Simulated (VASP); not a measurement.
# BiAsS (P2_12_12_1) in VASP: a series of runs

The runs below take BiAsS through single point, with PBE.

All numbers are computed with VASP 6.6.1; they aren't measurements. Logs are shortened: lines on timing, memory, paths and dates and some standing lists are left out, and cuts for length are marked.

### Step 1. The cell of the first run

It takes space group P2_12_12_1 (No. 19, orthorhombic). The conventional cell has a = 4.620 Å, b = 6.398 Å, c = 11.171 Å, α = 90.00°, β = 90.00°, γ = 90.00°. Within 3.8 Å of Bi (site symmetry 1) lie 4 As at 2.86 to 3.56 Å and 3 S at 2.94 to 3.21 Å. Within 3.0 Å of As (site symmetry 1) lie 1 S at 2.26 Å and 3 Bi at 2.86 to 3.00 Å. S (site symmetry 1) has 1 As at 2.26 Å and 2 Bi at 2.94 to 2.95 Å within 3.0 Å.

### Step 2. Single point, PBE

INCAR reads:

```
ALGO = Normal ; EDIFF = 1E-6
ENCUT = 500 ; GGA = PE
GGA_COMPAT = F ; ISIF = 2
ISMEAR = 0 ; LASPH = T
LCHARG = F ; LREAL = F
LWAVE = F ; NBANDS = 64
NELM = 120 ; PREC = Accurate
SIGMA = 0.1
```

KPOINTS reads:

```
k-points
0
Gamma
  4 4 2
```

POSCAR reads:

```
BiAsS
1.0
    4.6199703925      0.0000000000      0.0000000000
    0.0000000000      6.3978007295      0.0000000000
    0.0000000000      0.0000000000     11.1713557242
Bi As S
4 4 4
Direct
    0.2546145901      0.9766642356      0.0904946358
    0.2453854099      0.0233357644      0.5904946358
    0.7453854099      0.4766642356      0.4095053642
    0.7546145901      0.5233357644      0.9095053642
    0.2441347323      0.5783289786      0.5692622792
    0.2558652677      0.4216710214      0.0692622792
    0.7558652677      0.0783289786      0.9307377208
    0.7441347323      0.9216710214      0.4307377208
    0.2467654165      0.5640487901      0.2543571910
    0.2532345835      0.4359512099      0.7543571910
    0.7532345835      0.0640487901      0.2456428090
    0.7467654165      0.9359512099      0.7456428090
```

Potentials or basis: VASP PAW PBE potentials, release 64 (Bi_d, As, S).

The run is started by

```bash
$ cat potpaw_PBE.64/Bi_d/POTCAR potpaw_PBE.64/As/POTCAR potpaw_PBE.64/S/POTCAR > POTCAR
$ mpirun -np 1 vasp_std > vasp.out
```

OUTCAR:

```text
EDIFF = 1E-6
   ENCUT = 500
   GGA = PE
   ISIF = 2
   ISMEAR = 0
   LASPH = T
   LREAL = F
   NELM = 120
   PREC = Accurate

 ion  position               nearest neighbor table
   1  0.255  0.977  0.090-   6 2.86  11 2.94  11 2.95   7 2.99   7 3.00   9 3.21
   2  0.245  0.023  0.590-   5 2.86  12 2.94  12 2.95   8 2.99   8 3.00  10 3.21
   3  0.745  0.477  0.410-   8 2.86   9 2.94   9 2.95   5 2.99   5 3.00  11 3.21
   4  0.755  0.523  0.910-   7 2.86  10 2.94  10 2.95   6 2.99   6 3.00  12 3.21
   5  0.244  0.578  0.569-  10 2.26   2 2.86   3 2.99   3 3.00
   6  0.256  0.422  0.069-   9 2.26   1 2.86   4 2.99   4 3.00
   7  0.756  0.078  0.931-  12 2.26   4 2.86   1 2.99   1 3.00
   8  0.744  0.922  0.431-  11 2.26   3 2.86   2 2.99   2 3.00
   9  0.247  0.564  0.254-   6 2.26   3 2.94   3 2.95   1 3.21
  10  0.253  0.436  0.754-   5 2.26   4 2.94   4 2.95   2 3.21
  11  0.753  0.064  0.246-   8 2.26   1 2.94   1 2.95   3 3.21
  12  0.747  0.936  0.746-   7 2.26   2 2.94   2 2.95   4 3.21

  LATTYP: Found a simple orthorhombic cell.
 ALAT       =     4.6199703925
 B/A-ratio  =     1.3848142274
 C/A-ratio  =     2.4180578608

  Lattice vectors:

 A1 = (   4.6199703925,   0.0000000000,   0.0000000000)
 A2 = (   0.0000000000,   6.3978007295,   0.0000000000)
 A3 = (   0.0000000000,   0.0000000000,  11.1713557242)

Analysis of symmetry for initial positions (statically):
=====================================================================
 Subroutine PRICEL returns:
 Original cell was already a primitive cell.

 Routine SETGRP: Setting up the symmetry group for a
 simple orthorhombic supercell.

 Subroutine GETGRP returns: Found  4 space group operations
 (whereof  1 operations were pure point group operations)
 out of a pool of  8 trial point group operations.

The static configuration has the point symmetry C_1 .
 The point group associated with its full space group is D_2 .

Analysis of symmetry for dynamics (positions and initial velocities):
=====================================================================
 Subroutine PRICEL returns:
 Original cell was already a primitive cell.

 Routine SETGRP: Setting up the symmetry group for a
 simple orthorhombic supercell.

 Subroutine GETGRP returns: Found  4 space group operations
 (whereof  1 operations were pure point group operations)
 out of a pool of  8 trial point group operations.

The dynamic configuration has the point symmetry C_1 .
[... 123 lines left out ...]
   PSTRESS=    0.0 pullay stress
   NELECT =     104.0000    total number of electrons
   NUPDOWN=      -1.0000    fix difference up-down
   EMIN   =  10.00;   EMAX   =-10.00  energy-range for DOS
   EFERMI =   0.00;   METHOD = LEGACY
   ISMEAR =     0;   SIGMA  =   0.10  broadening in eV -4-tet -1-fermi 0-gaus
   EFERMI_NEDOS =   21; number of points for ismear=-14 and -15
   IALGO  =     38    algorithm
   IMIX   =      4    mixing-type and parameters
     AMIX     =   0.40;   BMIX     =  1.00
     AMIX_MAG =   1.60;   BMIX_MAG =  1.00
  volume/ion in A,a.u.               =      27.52       185.69
  Fermi-wavevector in a.u.,A,eV,Ry     =   1.113852  2.104874 16.880279  1.240665
  Thomas-Fermi vector in A             =   2.250441
   LORBIT       =      0    0 simple, 1 ext, 2 COOP (PROOUT), +10 PAW based schemes
   GGA     = PE    functional components
   LHFCALC =     F    Hartree Fock is set to
   AEXX    =    0.0000 exact exchange contribution
   IVDW    =     0    specifies the selected vdW correction
   LEPSILON=     F    determine dielectric tensor
   LRPA    =     F    only Hartree local field effects (RPA)
 non-spin polarized calculation
 Gauss-broadening in eV      SIGMA  =   0.10
  energy-cutoff  :      500.00
  volume of cell :      330.20
 maximum number of plane-waves:      8436
 NGX is ok and might be reduce to    36
   NGX = 17   NGY = 23   NGZ = 41

 number of electron     104.0000008 magnetization

 Free energy of the ion-electron system (eV)
  ---------------------------------------------------
  ext. energy  EPLUGINS =         0.00000000
  ---------------------------------------------------
  free energy    TOTEN  =       -51.00128592 eV

  energy without entropy =      -50.99643388  energy(sigma->0) =      -50.99885990

 E-fermi :   4.8106     XC(G=0):  -9.2454

 val. band max:        4.6417838900   @ k =   0.0000   0.5000   0.0000
 cond. band min:       4.8194145393   @ k =   0.5000   0.5000   0.0000
 fundamental gap:      0.1776306493
 Fermi energy:         4.8105759949

 k-point     1 :       0.0000    0.0000    0.0000
  band No.  band energies     occupation
      1     -18.2032      2.00000
      2     -18.2026      2.00000
      3     -18.2003      2.00000
      4     -18.2002      2.00000
      5     -18.1947      2.00000
      6     -18.1943      2.00000
[... 1195 lines left out ...]
     63       8.1783      0.00000
     64       8.1783      0.00000

------------------------ aborting loop because EDIFF is reached ----------------------------------------

  FORCE on cell =-STRESS in cart. coord.  units (eV):
  Direction    XX          YY          ZZ          XY          YZ          ZX
  --------------------------------------------------------------------------------------
  -------------------------------------------------------------------------------------
  Total        0.0586809      1.4977375     -0.0280492      0.0000000      0.0000000      0.0000000
  in kB        0.2847287      7.2672566     -0.1360991      0.0000000      0.0000000      0.0000000
  external PRESSURE =       2.4719621 kB  Pullay stress =       0.0000000 kB

 VOLUME and BASIS-vectors are now :
 -----------------------------------------------------------------------------
  energy-cutoff  :      500.00
  volume of cell :      330.20
      direct lattice vectors                 reciprocal lattice vectors
     4.619970392  0.000000000  0.000000000     0.216451604  0.000000000  0.000000000
     0.000000000  6.397800730  0.000000000     0.000000000  0.156303712  0.000000000
     0.000000000  0.000000000 11.171355724     0.000000000  0.000000000  0.089514650

 POSITION                                       TOTAL-FORCE (eV/Angst)
 -----------------------------------------------------------------------------------
      1.17631      6.24850      1.01095         0.056678     -0.013391      0.025851
      1.13367      0.14930      6.59663        -0.056678      0.013391      0.025851
      3.44366      3.04960      4.57473        -0.056678     -0.013391     -0.025851
      3.48630      3.34820     10.16041         0.056678      0.013391     -0.025851
      1.12790      3.70003      6.35943         0.065319     -0.001594      0.109279
      1.18209      2.69777      0.77375        -0.065319      0.001594      0.109279
      3.49208      0.50113     10.39760        -0.065319     -0.001594     -0.109279
      3.43788      5.89667      4.81192         0.065319      0.001594     -0.109279
      1.14005      3.60867      2.84151         0.032177     -0.019486     -0.050497
      1.16994      2.78913      8.42719        -0.032177      0.019486     -0.050497
      3.47992      0.40977      2.74416        -0.032177     -0.019486      0.050497
      3.45003      5.98803      8.32984         0.032177      0.019486      0.050497
 -----------------------------------------------------------------------------------
    total drift:                                0.000000     -0.000000      0.000000

  FREE ENERGIE OF THE ION-ELECTRON SYSTEM (eV)
  ---------------------------------------------------
  free  energy   TOTEN  =       -51.0012859244 eV

  energy  without entropy=      -50.9964338846  energy(sigma->0) =      -50.99885990
```

Wall time 11 min (1 thread of Oxide Virtual Turin-like, shared host); peak memory 0.49 GiB.

What came out:

| Item | Value |
| --- | --- |
| Free energy | -51.0013 eV |
| Pressure | 0.2 GPa |
| Largest force | 0.127 eV/Å |
| Band gap on the k mesh | zero (bands 52 and 53 overlap by 0.56 eV) |

Forces on the atoms (eV/Å):
```
Bi   0.057 -0.013  0.026
Bi  -0.057  0.013  0.026
Bi  -0.057 -0.013 -0.026
Bi   0.057  0.013 -0.026
As   0.065 -0.002  0.109
As  -0.065  0.002  0.109
As  -0.065 -0.002 -0.109
As   0.065  0.002 -0.109
S    0.032 -0.019 -0.050
S   -0.032  0.019 -0.050
S   -0.032 -0.019  0.050
S    0.032  0.019  0.050
```

Stress tensor (GPa, compression positive):
```
 0.03  0.00  0.00
 0.00  0.73  0.00
 0.00  0.00 -0.01
```

Caveat: spin-orbit coupling is left out, which moves the levels of the heavy elements.

### Step 3. Single point, PBE

This run uses another cell than the first one, of 28.14 Å³/atom.

INCAR reads:

```
SYSTEM = BiAsS
PREC = Accurate
ENCUT = 500
EDIFF = 1E-6
ISMEAR = 0
SIGMA = 0.1
LREAL = .FALSE.
LASPH = .TRUE.
NELM = 120
ALGO = Normal
ISIF = 2
LWAVE = .FALSE.
LCHARG = .FALSE.
GGA = PE
NBANDS = 64
GGA_COMPAT = .FALSE.
```

KPOINTS reads:

```
regular mesh
0
G
  4 4 2
  0 0 0
```

POSCAR reads:

```
BiAsS
1.0
    4.5181228877      0.0000000000      0.0000000000
    0.0000000000      6.6258877778      0.0000000000
    0.0000000000      0.0000000000     11.2799678422
Bi As S
4 4 4
Direct
    0.2597521717      0.9833587778      0.0910126084
    0.2402478283      0.0166412222      0.5910126084
    0.7402478283      0.4833587778      0.4089873916
    0.7597521717      0.5166412222      0.9089873916
    0.2426374130      0.5862916365      0.5713063658
    0.2573625870      0.4137083635      0.0713063658
    0.7573625870      0.0862916365      0.9286936342
    0.7426374130      0.9137083635      0.4286936342
    0.2444591054      0.5678821475      0.2491357462
    0.2555408946      0.4321178525      0.7491357462
    0.7555408946      0.0678821475      0.2508642538
    0.7444591054      0.9321178525      0.7508642538
```

Potentials or basis: VASP PAW PBE potentials, release 64 (Bi_d, As, S).

The run is started by

```bash
$ cat potpaw_PBE.64/Bi_d/POTCAR potpaw_PBE.64/As/POTCAR potpaw_PBE.64/S/POTCAR > POTCAR
$ mpirun -np 1 vasp_std > vasp.out
```

Run time: 10 min. Hardware: 1 thread of Oxide Virtual Turin-like, shared host; peak memory 0.5 GiB.

The run converged. Its results:

```yaml
Free_energy: -51.0349 eV
Pressure: -0.2 GPa
Largest_force: 0.038 eV/Å
Band_gap_on_the_k_mesh: zero (bands 52 and 53 overlap by 0.49 eV)
```

Forces on the atoms (eV/Å):
```
Bi   0.013  0.010  0.008
Bi  -0.013 -0.010  0.008
Bi  -0.013  0.010 -0.008
Bi   0.013 -0.010 -0.008
As   0.009 -0.017 -0.020
As  -0.009  0.017 -0.020
As  -0.009 -0.017  0.020
As   0.009  0.017  0.020
S    0.024 -0.016 -0.024
S   -0.024  0.016 -0.024
S   -0.024 -0.016  0.024
S    0.024  0.016  0.024
```

Stress tensor (GPa, compression positive):
```
-0.11  0.00  0.00
 0.00 -0.04  0.00
 0.00  0.00 -0.31
```

Levels at points of the mesh, in eV from the Fermi level:
```tsv
k point	band 50	band 51	band 52	band 53	band 54	band 55
(0.00, 0.00, 0.00)	-0.66	-0.04	0.24	0.38	1.10	1.11
(0.50, 0.00, 0.00)	-0.78	-0.48	-0.48	1.30	1.30	2.71
(0.00, 0.50, 0.00)	-1.07	-0.29	-0.29	-0.08	-0.08	1.17
(0.50, 0.50, 0.00)	-1.34	-0.05	-0.05	0.39	0.39	1.21
(0.00, 0.00, 0.50)	-0.46	-0.35	-0.35	0.30	0.30	1.39
(0.50, 0.00, 0.50)	-0.68	-0.65	-0.65	1.76	1.76	1.78
(0.00, 0.50, 0.50)	-1.05	-0.74	-0.74	-0.25	-0.25	1.27
(0.50, 0.50, 0.50)	-0.89	-0.89	-0.89	0.89	0.89	0.89
```

Caveat: spin-orbit coupling is left out, which moves the levels of the heavy elements.

The gap in the log of VASP goes by the Fermi energy; the results here count the filled bands.